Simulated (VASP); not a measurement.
Write the native input for VASP 6.6.1 that does the following.

| Item | Value |
| --- | --- |
| Task | relaxation of cell and atoms |
| Functional | PBE |
| Potentials or basis | VASP PAW PBE potentials, release 64 (Si) |
| Cutoff | 500 eV |
| k mesh | 9 × 9 × 1 |
| Occupations | fermi-dirac, width 0.03 eV |
| Spin | no spin polarisation |
| Dipole correction | yes |
| Further INCAR settings | ALGO = Normal; EDIFF = 1e-07; NELMDL = -8; IBRION = 2; EDIFFG = -0.01; NSW = 32; ISIF = 3 |

The structure of Si lies in POSCAR:

```
Si
1.0
    3.9013213410      0.0000000000      0.0000000000
   -1.9506606705      3.3786433896      0.0000000000
    0.0000000000      0.0000000000     23.8000000000
Si
2
Direct
    0.3333333333      0.6666666667      0.4621848740
    0.6666666667      0.3333333333      0.4621848740
```

The input as run:

INCAR

```
SYSTEM = Si
PREC = Accurate ; ENCUT = 500
EDIFF = 1E-7 ; ISMEAR = -1
SIGMA = 0.03 ; LREAL = .False.
LASPH = .True. ; NELM = 120
ALGO = Normal ; ISIF = 3
LWAVE = .False. ; LCHARG = .False.
LDIPOL = .True. ; IDIPOL = 3
DIPOL = 0.5 0.5 0.462 ; GGA = PE
IBRION = 2 ; NSW = 32
EDIFFG = -0.01 ; GGA_COMPAT = .False.
NELMIN = 4 ; NELMDL = -8
```

KPOINTS

```
Automatic mesh
0
Gamma
  9 9 1
  0 0 0
```

Potentials or basis: VASP PAW PBE potentials, release 64 (Si).

Run with:

```sh
$ cat potpaw_PBE.64/Si/POTCAR > POTCAR
$ mpirun -np 1 vasp_std > vasp.out
```

It gave:

| Quantity | Value |
| --- | --- |
| Band gap on the k mesh | zero (filled and empty bands touch) |

Caveat: the relaxation moved the vacuum too, so the length across it says nothing of the material.

It took 120 s on 1 thread of Intel Xeon 8481C, on a shared host, peak memory 0.36 GiB.
